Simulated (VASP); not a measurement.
Runs of VASP 6.6.1 on Y. The structure is that of space group Fm-3m (No. 225), or close to it. The cells are those of the table. 

| cell | gap on the mesh (eV) | pressure (GPa) |
| --- | --- | --- |
| a = 3.581 Å, angles 60.0°, 1 atom | none | -0.2 |
| a = 3.610 Å, angles 60.0°, 1 atom | none | -1.1 |
| a = 3.551 Å, angles 60.0°, 1 atom | none | (b) |
| a = 3.520 Å, angles 60.0°, 1 atom | none | (a) |
| a = 3.639 Å, angles 60.0°, 1 atom | none | -1.9 |

Alike in all rows: task single point; level PBE; potentials or basis VASP PAW PBE potentials, release 64 (Y_sv); no spin polarisation; k mesh 12 × 12 × 12; cutoff (eV) 520; smearing fermi-dirac 0.03 eV.

Question: Estimate the missing entries.

Answer: (a) 2.0; (b) 0.9.

A k mesh can miss the band edges, and the runs leave out spin-orbit coupling on Y.

A gap of «none» marks levels without a gap at the run's occupations.

Time and hardware: 5 timed runs behind this (PBE single point) took 21 to 27 s of wall time each (median 23 s), on one MPI rank of Intel Xeon 6975P-C (Granite Rapids). Launch command: `mpirun -np 1 vasp_std > vasp.out`. The hosts were shared with other jobs, which can slow a run.
